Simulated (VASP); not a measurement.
# Sn3PbS4 (Cmmm) in VASP: notebook

The runs below take Sn3PbS4 through single point, with PBE.

Everything below comes from runs of VASP 6.6.1. Logs are shortened: lines on timing, memory, paths and dates and some standing lists are left out, and cuts for length are marked.

## 1. The cell of the first run

The structure is orthorhombic, space group Cmmm (No. 65). The conventional cell has a = 8.414 Å, b = 11.899 Å, c = 4.207 Å, α = 90.00°, β = 90.00°, γ = 90.00°. Sn (site symmetry 2/m) has 6 S at 2.98 Å within 3.9 Å. Sn (site symmetry mmm) has 6 S at 2.94 Å within 3.9 Å. Pb (site symmetry mmm) has 6 S at 3.01 Å within 4.0 Å. Within 3.9 Å of S (site symmetry 2mm) lie 4 Sn at 2.94 to 2.98 Å and 2 Pb at 3.01 Å. S (site symmetry m2m) has 5 Sn at 2.94 to 2.98 Å and 1 Pb at 3.01 Å within 3.9 Å.

## 2. Single point, PBE (26.33 Å³/atom)

The input, INCAR:

```
SYSTEM = Sn3PbS4
PREC = Accurate
ENCUT = 520
EDIFF = 1E-6
ISMEAR = 0
SIGMA = 0.01
LREAL = .FALSE.
LASPH = .TRUE.
NELM = 80
ALGO = Normal
ISIF = 2
LWAVE = .FALSE.
LCHARG = .FALSE.
GGA = PE
NBANDS = 50
```

The input, KPOINTS:

```
regular mesh
0
G
  6 6 8
  0 0 0
```

The input, POSCAR:

```
Sn3PbS4
1.0
    4.2071153289     -5.9494139955      0.0000000000
    4.2071153289      5.9494139955      0.0000000000
    0.0000000000      0.0000000000      4.2071355195
Sn Pb S
3 1 4
Direct
    0.0000000000      0.5000000000      0.0000000000
    0.0000000000      0.0000000000      0.5000000000
    0.5000000000      0.0000000000      0.0000000000
    0.5000000000      0.5000000000      0.5000000000
    0.7553089204      0.7553089204      0.0000000000
    0.7525917748      0.2474082252      0.5000000000
    0.2474082252      0.7525917748      0.5000000000
    0.2446910796      0.2446910796      0.0000000000
```

Potentials or basis: VASP PAW PBE potentials, release 64 (Sn_d, Pb_d, S).

On the command line:

```bash
> cat potpaw_PBE.64/Sn_d/POTCAR potpaw_PBE.64/Pb_d/POTCAR potpaw_PBE.64/S/POTCAR > POTCAR
> mpirun -np 1 vasp_std > vasp.out
```

OUTCAR:

```text
SYSTEM = Sn3PbS4
   PREC = Accurate
   ENCUT = 520
   EDIFF = 1E-6
   ISMEAR = 0
   LREAL = .FALSE.
   LASPH = .TRUE.
   NELM = 80
   ISIF = 2
   GGA = PE

 ion  position               nearest neighbor table
   1  0.000  0.500  0.000-   5 2.98   8 2.98   7 2.98   6 2.98   6 2.98   7 2.98
   2  0.000  0.000  0.500-   5 2.94   8 2.94   5 2.94   8 2.94   7 2.94   6 2.94
   3  0.500  0.000  0.000-   5 2.98   8 2.98   7 2.98   6 2.98   6 2.98   7 2.98
   4  0.500  0.500  0.500-   6 3.01   7 3.01   5 3.01   8 3.01   5 3.01   8 3.01
   5  0.755  0.755  0.000-   2 2.94   2 2.94   3 2.98   1 2.98   4 3.01   4 3.01
   6  0.753  0.247  0.500-   2 2.94   1 2.98   3 2.98   1 2.98   3 2.98   4 3.01
   7  0.247  0.753  0.500-   2 2.94   1 2.98   3 2.98   1 2.98   3 2.98   4 3.01
   8  0.245  0.245  0.000-   2 2.94   2 2.94   3 2.98   1 2.98   4 3.01   4 3.01

  LATTYP: Found a base centered orthorhombic cell.
 ALAT       =     8.4142306578
 B/A-ratio  =     1.4141314251
 C/A-ratio  =     0.5000023996

  Lattice vectors:

 A1 = (   4.2071153289,  -5.9494139955,   0.0000000000)
 A2 = (   4.2071153289,   5.9494139955,   0.0000000000)
 A3 = (   0.0000000000,   0.0000000000,   4.2071355195)

Analysis of symmetry for initial positions (statically):
=====================================================================
 Subroutine PRICEL returns:
 Original cell was already a primitive cell.

 Routine SETGRP: Setting up the symmetry group for a
 base centered orthorhombic supercell.

 Subroutine GETGRP returns: Found  8 space group operations
 (whereof  8 operations were pure point group operations)
 out of a pool of  8 trial point group operations.

The static configuration has the point symmetry D_2h.

Analysis of symmetry for dynamics (positions and initial velocities):
=====================================================================
 Subroutine PRICEL returns:
 Original cell was already a primitive cell.

 Routine SETGRP: Setting up the symmetry group for a
 base centered orthorhombic supercell.

 Subroutine GETGRP returns: Found  8 space group operations
 (whereof  8 operations were pure point group operations)
 out of a pool of  8 trial point group operations.

The dynamic configuration has the point symmetry D_2h.

 Subroutine INISYM returns: Found  8 space group operations
 (whereof  8 operations are pure point group operations),
 and found     1 'primitive' translations

----------------------------------------------------------------------------------------

                                     Primitive cell

  volume of cell :     210.6081

  direct lattice vectors                    reciprocal lattice vectors
     4.207115329 -5.949413995  0.000000000     0.118846278 -0.084041891  0.000000000
     4.207115329  5.949413995  0.000000000     0.118846278  0.084041891  0.000000000
     0.000000000  0.000000000  4.207135520     0.000000000  0.000000000  0.237691416

  length of vectors
     7.286655356  7.286655356  4.207135520     0.145559188  0.145559188  0.237691416

  position of ions in fractional coordinates (direct lattice)
     0.000000000  0.500000000  0.000000000
     0.000000000  0.000000000  0.500000000
     0.500000000  0.000000000  0.000000000
     0.500000000  0.500000000  0.500000000
     0.755308920  0.755308920  0.000000000
     0.752591775  0.247408225  0.500000000
     0.247408225  0.752591775  0.500000000
     0.244691080  0.244691080  0.000000000

  ion indices of the primitive-cell ions
   primitive index   ion index
                 1           1
                 2           2
                 3           3
                 4           4
                 5           5
                 6           6
                 7           7
                 8           8

----------------------------------------------------------------------------------------

 KPOINTS: regular mesh

Automatic generation of k-mesh.
 Grid dimensions read from file:
 generate k-points for:    6    6    8

 Generating k-lattice:

  Cartesian coordinates                     Fractional coordinates (reciprocal lattice)
     0.019807713 -0.014006982  0.000000000     0.166666667  0.000000000  0.000000000
     0.019807713  0.014006982  0.000000000     0.000000000  0.166666667  0.000000000
     0.000000000  0.000000000  0.029711427     0.000000000  0.000000000  0.125000000

  Length of vectors
     0.024259865  0.024259865  0.029711427

  Shift w.r.t. Gamma in fractional coordinates (k-lattice)
     0.000000000  0.000000000  0.000000000

 Subroutine IBZKPT returns following result:
 ===========================================

 Found     65 irreducible k-points:

 Following reciprocal coordinates:
            Coordinates               Weight
  0.000000  0.000000  0.000000      1.000000
  0.166667  0.000000  0.000000      4.000000
  0.333333  0.000000  0.000000      4.000000
  0.500000  0.000000  0.000000      2.000000
  0.166667  0.166667  0.000000      2.000000
  0.333333  0.166667  0.000000      4.000000
[... 16 lines left out ...]
  0.333333  0.333333  0.125000      4.000000
  0.500000  0.333333  0.125000      8.000000
 [... further k-points ...]
   k-points           NKPTS =     65   k-points in BZ     NKDIM =     65   number of bands    NBANDS=     50
   number of dos      NEDOS =    301   number of ions     NIONS =      8
   total plane-waves  NPLWV =  93312
   dimension x,y,z NGX =    54 NGY =   54 NGZ =   32
   dimension x,y,z NGXF=   108 NGYF=  108 NGZF=   64
   ions per type =               3   1   4
   NGX,Y,Z   is equivalent  to a cutoff of  12.32, 12.32, 12.64 a.u.
   NGXF,Y,Z  is equivalent  to a cutoff of  24.64, 24.64, 25.29 a.u.
 SYSTEM =  Sn3PbS4
   PREC   = accura    normal or accurate (medium, high low for compatibility)
   ISTART =      0    job   : 0-new  1-cont  2-samecut
   ICHARG =      2    charge: 1-file 2-atom 10-const
   ISPIN  =      1    spin polarized calculation?
   LNONCOLLINEAR =      F non collinear calculations
   LSORBIT =      F    spin-orbit coupling
   LASPH  =      T    aspherical Exc in radial PAW
   ENCUT  =  520.0 eV  38.22 Ry    6.18 a.u.  13.55 13.55  7.82*2*pi/ulx,y,z
   NELM   =     80;   NELMIN=  2; NELMDL= -5     # of ELM steps
   EDIFF  = 0.1E-05   stopping-criterion for ELM
   LREAL  =      F    real-space projection
   EDIFFG = 0.1E-04   stopping-criterion for IOM
   NSW    =      0    number of steps for IOM
   IBRION =     -1    ionic relax: 0-MD 1-quasi-New 2-CG
   NFREE  =      0    steps in history (QN), initial steepest desc. (CG)
   ISIF   =      2    stress and relaxation
   ISYM   =      2    0-nonsym 1-usesym 2-fastsym
   POTIM  = 0.5000    time-step for ionic-motion
   TEBEG  =    0.0;   TEEND  =   0.0 temperature during run
   PSTRESS=    0.0 pullay stress
   NELECT =      80.0000    total number of electrons
   NUPDOWN=      -1.0000    fix difference up-down
   EMIN   =  10.00;   EMAX   =-10.00  energy-range for DOS
   EFERMI =   0.00;   METHOD = LEGACY
   ISMEAR =     0;   SIGMA  =   0.01  broadening in eV -4-tet -1-fermi 0-gaus
   EFERMI_NEDOS =   21; number of points for ismear=-14 and -15
   IALGO  =     38    algorithm
   IMIX   =      4    mixing-type and parameters
     AMIX     =   0.40;   BMIX     =  1.00
     AMIX_MAG =   1.60;   BMIX_MAG =  1.00
  volume/ion in A,a.u.               =      26.33       177.66
  Fermi-wavevector in a.u.,A,eV,Ry     =   1.185623  2.240502 19.125722  1.405701
  Thomas-Fermi vector in A             =   2.321812
   LORBIT       =      0    0 simple, 1 ext, 2 COOP (PROOUT), +10 PAW based schemes
   GGA     = PE    functional components
   LHFCALC =     F    Hartree Fock is set to
   AEXX    =    0.0000 exact exchange contribution
   IVDW    =     0    specifies the selected vdW correction
   LEPSILON=     F    determine dielectric tensor
   LRPA    =     F    only Hartree local field effects (RPA)
 non-spin polarized calculation
 Gauss-broadening in eV      SIGMA  =   0.01
  energy-cutoff  :      520.00
  volume of cell :      210.61
 maximum number of plane-waves:      5710
   NGX = 27   NGY = 27   NGZ = 15

 number of electron      80.0000009 magnetization

 Free energy of the ion-electron system (eV)
  ---------------------------------------------------
  ext. energy  EPLUGINS =         0.00000000
  ---------------------------------------------------
  free energy    TOTEN  =       -35.04486967 eV

  energy without entropy =      -35.04484231  energy(sigma->0) =      -35.04485599

 E-fermi :   5.8681     XC(G=0):  -9.5099

 val. band max:        5.8600752173   @ k =   0.5000   0.5000   0.5000
 cond. band min:       5.8767338527   @ k =   0.5000   0.5000   0.5000
 fundamental gap:      0.0166586354
 Fermi energy:         5.8680525795

 k-point     1 :       0.0000    0.0000    0.0000
  band No.  band energies     occupation
      1     -15.9086      2.00000
      2     -15.9075      2.00000
      3     -15.9044      2.00000
      4     -15.8988      2.00000
      5     -15.8980      2.00000
      6     -15.8958      2.00000
[... 42 lines left out ...]
     49      10.3662      0.00000
     50      10.3771      0.00000

 k-point     2 :       0.1667    0.0000    0.0000
  band No.  band energies     occupation
      1     -15.9083      2.00000
      2     -15.9063      2.00000
      3     -15.9046      2.00000
      4     -15.8985      2.00000
      5     -15.8977      2.00000
      6     -15.8958      2.00000
[... 42 lines left out ...]
     49       9.9815      0.00000
     50       9.9899      0.00000

 k-point     3 :       0.3333    0.0000    0.0000
  band No.  band energies     occupation
      1     -15.9074      2.00000
      2     -15.9053      2.00000
      3     -15.9029      2.00000
      4     -15.8976      2.00000
      5     -15.8969      2.00000
      6     -15.8960      2.00000
[... 42 lines left out ...]
     49       9.2358      0.00000
     50       9.2767      0.00000

 k-point     4 :       0.5000    0.0000    0.0000
  band No.  band energies     occupation
      1     -15.9065      2.00000
      2     -15.9061      2.00000
      3     -15.8988      2.00000
      4     -15.8982      2.00000
      5     -15.8967      2.00000
      6     -15.8964      2.00000
[... 999 lines left out ...]
 k-point    23 :       0.3333    0.3333    0.1250
  band No.  band energies     occupation
      1     -15.9045      2.00000
      2     -15.9042      2.00000
      3     -15.9009      2.00000
      4     -15.8983      2.00000
      5     -15.8973      2.00000
      6     -15.8965      2.00000
[... 42 lines left out ...]
     49       9.5277      0.00000
     50       9.6657      0.00000

 k-point    24 :       0.5000    0.3333    0.1250
  band No.  band energies     occupation
      1     -15.9060      2.00000
      2     -15.9036      2.00000
      3     -15.9030      2.00000
      4     -15.8994      2.00000
      5     -15.8980      2.00000
      6     -15.8962      2.00000
[... 42 lines left out ...]
     49       9.5362      0.00000
     50       9.6248      0.00000

 [... further k-points ...]

------------------------ aborting loop because EDIFF is reached ----------------------------------------

  FORCE on cell =-STRESS in cart. coord.  units (eV):
  Direction    XX          YY          ZZ          XY          YZ          ZX
  --------------------------------------------------------------------------------------
  -------------------------------------------------------------------------------------
  Total       -2.0269536     -2.0261621     -2.0230783      0.0000000      0.0000000      0.0000000
  in kB      -15.4198195    -15.4137979    -15.3903386      0.0000000      0.0000000      0.0000000
  external PRESSURE =     -15.4079853 kB  Pullay stress =       0.0000000 kB

 VOLUME and BASIS-vectors are now :
 -----------------------------------------------------------------------------
  energy-cutoff  :      520.00
  volume of cell :      210.61
      direct lattice vectors                 reciprocal lattice vectors
     4.207115329 -5.949413995  0.000000000     0.118846278 -0.084041891  0.000000000
     4.207115329  5.949413995  0.000000000     0.118846278  0.084041891  0.000000000
     0.000000000  0.000000000  4.207135520     0.000000000  0.000000000  0.237691416

 POSITION                                       TOTAL-FORCE (eV/Angst)
 -----------------------------------------------------------------------------------
      2.10356      2.97471      0.00000        -0.000000      0.000000     -0.000000
      0.00000      0.00000      2.10357        -0.000000      0.000000     -0.000000
      2.10356     -2.97471      0.00000        -0.000000      0.000000     -0.000000
      4.20712      0.00000      2.10357        -0.000000     -0.000000     -0.000000
      6.35534      0.00000      0.00000        -0.001758      0.000000     -0.000000
      4.20712     -3.00555      2.10357        -0.000000      0.000939      0.000000
      4.20712      3.00555      2.10357        -0.000000     -0.000939     -0.000000
      2.05889      0.00000      0.00000         0.001758      0.000000     -0.000000
 -----------------------------------------------------------------------------------
    total drift:                               -0.000000     -0.000000      0.000000

  FREE ENERGIE OF THE ION-ELECTRON SYSTEM (eV)
  ---------------------------------------------------
  free  energy   TOTEN  =       -35.0448696726 eV

  energy  without entropy=      -35.0448423078  energy(sigma->0) =      -35.04485599
```

It took 12 min on 1 thread of Intel Xeon (Emerald Rapids), shared host; peak memory 0.69 GiB.

What came out:

* Free energy: -35.0449 eV
* Pressure: -1.5 GPa
* Band gap on the k mesh: 0.02 eV

Caveat: spin-orbit coupling is left out, which moves the levels of the heavy elements.

(Part 1 of 2 ends here.)
